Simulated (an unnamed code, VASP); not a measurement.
# Two plane-wave programs on InGa3Se2

```
In Ga Se
1.0
     6.19707    0.00000    0.00000
    -3.09854    5.36682    0.00000
     0.00000    0.00000    4.43960
In Ga Se
1 3 2
Cartesian
  0.0000 0.0000 4.1434
  1.5493 2.6834 1.9889
  3.0985 0.0000 1.9889
  -1.5493 2.6834 1.9889
  3.0985 1.7889 4.2540
  0.0000 3.5779 4.2540
```

Change from the starting cell: species swapped into the ErCo3Ge2 type (P6mm, No. 183).

Alike in both runs: functional PBE; k mesh 6 × 6 × 10; occupations gaussian, width 0.1 eV; no spin polarisation.

The unnamed code relaxed the structure, and its values are those at the end. VASP's run is a single point on that final structure, the one shown.

```csv
,VASP,unnamed code
version,VASP 6.6.1,unnamed code
potentials or method,"VASP PAW PBE potentials, release 64 (In_d, Ga_d, Se)","scalar-relativistic, plane waves, PAW"
plane-wave cutoff (eV),520,420
valence electrons in the cell,64,84
```

```csv
,VASP,unnamed code,unnamed code less VASP
gap on the k mesh at the Fermi level (eV),none,none,-
pressure (GPa),0.0,0.0,-0.05
```

A gap of «none» marks a metal or a gap that the smearing closes. The functional is the same, so the differences come from potentials, cutoffs and numerics. VASP's potentials hold 64 valence electrons a cell and the unnamed code's 84, so a difference there can come from the potentials and not from the codes.

How long it took:

|  | unnamed code | VASP |
| --- | --- | --- |
| wall time | 131 s | not given |
| run on | 1 thread | 1 core |
| processor | Intel Xeon Platinum 8488C (Sapphire Rapids) | Intel Xeon Platinum 8559C (Emerald Rapids) |
| launch command | `dft run input.yaml --threads 1 --pin off --max-ram 2560MiB --backend cpu --events-out ev --progress --plain --runs-dir out` | `mpirun -np 1 vasp_std > vasp.out` |

Each time is that of a single run on a shared host, so it is rough. The unnamed code's time covers its whole relaxation, of 5 steps. The unnamed code was a development build. These times show the scale of the cost.
